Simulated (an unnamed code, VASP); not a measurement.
**One calculation of Ta5W3, two programs**

```
Ta W
1.0
     6.51166    0.00723    0.00237
     0.00709    6.55429    0.00765
     0.00232    0.00753    6.51252
Ta W
10 6
Direct
  0.00194 0.99483 0.00278
  0.49810 0.99593 0.00251
  0.00168 0.99593 0.49893
  0.24714 0.25726 0.24795
  0.49779 0.99622 0.49863
  0.75099 0.25616 0.24822
  0.24740 0.25616 0.75181
  0.49714 0.50784 0.49796
  0.75130 0.25587 0.75211
  0.75195 0.74425 0.75278
  0.00106 0.50517 0.00189
  0.49763 0.50607 0.00155
  0.00073 0.50607 0.49845
  0.24802 0.74693 0.24885
  0.75146 0.74603 0.24919
  0.24836 0.74602 0.75229
```

Alike in both runs: task single point; functional PBE; k mesh 5 × 5 × 5; occupations gaussian, width 0.1 eV; no spin polarisation.

```csv
,VASP,unnamed code
version,VASP 6.6.1,unnamed code
potentials or method,"VASP PAW PBE potentials, release 64 (Ta_pv, W_sv)","scalar-relativistic, plane waves, PAW"
plane-wave cutoff (eV),520,420
valence electrons in the cell,194,214
```

The unnamed code gave:

| Item | Value |
| --- | --- |
| gap on the k mesh at the Fermi level (eV) | none |
| pressure (GPa) | -0.7 |
| traceless stress, the component that is largest in VASP (GPa) | 0.51 |
| rms of the force components (eV/Å) | 0.026 |

Problem. Which values does VASP return?

Solution. gap on the k mesh at the Fermi level (eV): none; pressure (GPa): -0.4; traceless stress, the component that is largest in VASP (GPa): 0.51; rms of the force components (eV/Å): 0.023.

Atom by atom the forces differ by 0.006 eV/Å (rms over components). A gap of «none» marks a metal or a gap that the smearing closes. VASP's potentials hold 194 valence electrons a cell and the unnamed code's 214, so a difference there can come from the potentials and not from the codes. The unnamed code's warnings: structure snapped to symmetry.

Neither program's run includes spin-orbit coupling.

How long it took:

- unnamed code: 46 s of wall time on 4 threads of an Intel Xeon Platinum 8259CL (Skylake/Cascade Lake), started by `dft run input.yaml --threads 4 --pin off --max-ram 9216MiB --backend cpu --events-out ev --progress --plain --runs-dir out`.

Each run was timed once on a shared host, so it is rough. A time includes anything else that the run computed. The unnamed code was a development build. These times show the scale of the cost.
